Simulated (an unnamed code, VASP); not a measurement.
## Sc in VASP and in the unnamed code

INCAR

```
SYSTEM = Sc
  ALGO = Normal
  EDIFF = 1E-7
  ENCUT = 520
  GGA = PS
  ISIF = 2
  ISMEAR = 0
  LASPH = .True.
  LCHARG = .True.
  LELF = .True.
  LREAL = .False.
  LVHAR = .True.
  LWAVE = .False.
  NBANDS = 12
  NELM = 100
  PREC = Accurate
  SIGMA = 0.15
```

The input KPOINTS:

```
k-points
0
Gamma
  18 18 18
  0 0 0
```

File POSCAR:

```
Sc
1.0
    0.0000000000      2.3045575000      2.3045575000
    2.3045575000      0.0000000000      2.3045575000
    2.3045575000      2.3045575000      0.0000000000
Sc
1
Direct
    0.0000000000      0.0000000000      0.0000000000
```

Input for the unnamed code:

```yaml
crystal:
  lattice:
    - [0.0, 2.3045575, 2.3045575]
    - [2.3045575, 0.0, 2.3045575]
    - [2.3045575, 2.3045575, 0.0]
  atoms:
    - { symbol: Sc, position: [0.0, 0.0, 0.0] }
basis:
  ecutwfc: 420
kpoints:
  mp_grid: { grid: [18, 18, 18] }
hamiltonian:
  xc: pbesol
scf:
  occupations: { method: gaussian, width: 0.15 }
output:
  forces: true
  stress: true
  eigenvalues: true
```

Change from the starting cell: strain +0.015 along x and y, +0.015 along z, atoms carried along.

Alike in both runs: task single point; functional PBEsol; k mesh 18 × 18 × 18; occupations gaussian, width 0.15 eV; no spin polarisation.

|  | VASP | unnamed code |
| --- | --- | --- |
| version | VASP 6.6.1 | unnamed code |
| potentials or method | VASP PAW PBE potentials, release 64 (Sc_sv) | scalar-relativistic, plane waves, PAW |
| plane-wave cutoff (eV) | 520 | 420 |
| valence electrons in the cell | 11 | 11 |

```csv
,VASP,unnamed code,unnamed code less VASP
gap on the k mesh at the Fermi level (eV),none,none,-
pressure (GPa),-1.8,-1.8,0.00
```

VASP's potentials were made for PBE, not for PBEsol. A gap of «none» marks a metal or a gap that the smearing closes.

Time and hardware:

|  | VASP | unnamed code |
| --- | --- | --- |
| wall time | not given | 2.1 s |
| run on | 1 core | 1 thread |
| processor | Intel Xeon 6975P-C (Granite Rapids) | Arm Neoverse V2 |
| launch command | `mpirun -np 1 vasp_std > vasp.out` | `dft run input.yaml --threads 1 --pin off --max-ram 2560MiB --backend cpu --events-out ev --progress --plain --runs-dir out` |

Each time is that of a single run on a host shared with other jobs, which can slow it. A time includes anything else that the run computed. The unnamed code was a development build. These times show the scale of the cost.
